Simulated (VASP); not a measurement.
The system is Si4Mo.

```
Si Mo
1.0
     5.29326    0.00000    0.00000
     0.00000    3.87778    2.22090
     0.00000   -3.87778    2.22090
Si Mo
4 1
Direct
  0.17829 0.25776 0.63055
  0.82171 0.63055 0.25776
  0.17829 0.63055 0.25776
  0.82171 0.25776 0.63055
  0.50000 0.87536 0.87536
```

The cell was generated, and may not be a known phase.

* Program: VASP 6.6.1
* Task: relaxation of cell and atoms
* Functional: PBE
* Potentials or basis: VASP PAW PBE potentials, release 64 (Si, Mo_sv)
* Cutoff: 500 eV
* k mesh: 3 × 4 × 4
* Occupations: gaussian, width 0.2 eV
* Spin: no spin polarisation

At the start: pressure 7.4 GPa; volume 18.23 Å³/atom.

Question: Where does the relaxation end?

Answer: Over 14 steps the energy falls by 1216.4 meV/atom and the volume is 15.83 Å³/atom (-13.2 %); space group Amm2 (No. 38, to 0.1 Å) before and after.

Step by step:
```csv
step,energy change (eV),largest force (eV/Å),pressure (GPa),volume (Å³)
1,0.0000,11.4976,7.43,91.17
2,-3.8605,0.8997,-2.70,99.09
3,-3.8666,0.8985,-3.14,99.01
4,-3.8730,0.8974,-3.62,98.91
5,-4.2317,1.2780,-12.71,95.78
6,-4.4662,1.3178,-13.53,93.67
7,-5.5937,1.0402,5.08,77.07
8,-5.5948,1.0510,4.33,77.45
9,-5.9801,0.5871,5.30,76.42
10,-5.9879,0.7352,6.00,76.18
11,-6.0376,0.2917,-4.32,81.71
12,-6.0672,0.2852,-0.76,79.53
13,-6.0797,0.1034,-0.36,79.29
14,-6.0820,0.0422,-0.07,79.14
```

Final structure:
```yaml
crystal:
  lattice:
    - [4.93828, 0.00000, 0.00000]
    - [0.00000, 3.52825, 2.27109]
    - [0.00000, -3.52825, 2.27109]
  atoms:
    - { symbol: Si, position: [0.24290, 0.27105, 0.62448] }
    - { symbol: Si, position: [0.75710, 0.62448, 0.27105] }
    - { symbol: Si, position: [0.24290, 0.62448, 0.27105] }
    - { symbol: Si, position: [0.75710, 0.27105, 0.62448] }
    - { symbol: Mo, position: [0.50000, 0.86092, 0.86092] }
```

Caveat: the k points lie up to 0.42 Å⁻¹ apart in the final cell; the relaxation stopped at a loose force limit of 0.08 eV/Å, so its end isn't a converged minimum.

The PBE cell relaxation behind this (5 atoms in its input) took 8.1 min on one MPI rank of Intel Xeon 8481C. Command: `mpirun -np 1 vasp_std > vasp.out`. The host was shared, so the time is rough.
